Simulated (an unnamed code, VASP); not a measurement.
**One calculation of Cu, two programs**

```
Cu
1.0
     1.25280   -4.08845    0.00000
     1.25280    4.08845    0.00000
     0.00000    0.00000    2.34164
Cu
2
Cartesian
  1.2528 2.9938 0.5854
  1.2528 -2.9938 1.7562
```

Alike in both runs: task single point; functional r2SCAN; k mesh 22 × 22 × 22; occupations gaussian, width 0.15 eV; no spin polarisation.

```csv
,VASP,unnamed code
version,VASP 6.6.1,unnamed code
potentials or method,"VASP PAW PBE potentials, release 64 (Cu)","scalar-relativistic, plane waves, PAW"
plane-wave cutoff (eV),520,500
valence electrons in the cell,22,38
```

|  | VASP | unnamed code | unnamed code less VASP |
| --- | --- | --- | --- |
| gap on the k mesh at the Fermi level (eV) | none | none | - |
| pressure (GPa) | 2.7 | 2.0 | -0.64 |
| traceless stress, the component that is largest in VASP (GPa) | 13.41 | 13.28 | -0.133 |
| rms of the force components (eV/Å) | 0.018 | 0.014 | -0.0043 |

VASP's potentials were made for PBE, not for r2SCAN. Atom by atom the forces differ by 0.004 eV/Å (rms over components). A gap of «none» marks a metal or a gap that the smearing closes. With one functional, cell and mesh, what is left measures potentials, basis and numerics. VASP's potentials hold 22 valence electrons a cell and the unnamed code's 38, so a difference there can come from the potentials and not from the codes.

How long it took:

|  | VASP | unnamed code |
| --- | --- | --- |
| wall time | not given | 260 s |
| run on | 1 core | 1 thread |
| processor | virtual AMD Turin | Intel Xeon at 2.5 GHz (Skylake/Cascade Lake) |
| launch command | `mpirun -np 1 vasp_std > vasp.out` | `dft run input.yaml --threads 1 --pin off --max-ram 2560MiB --backend cpu --events-out ev --progress --plain --runs-dir out` |

Each run was timed once on a shared host, so it is rough. A run may also have computed things that aren't shown. The unnamed code was a development build.
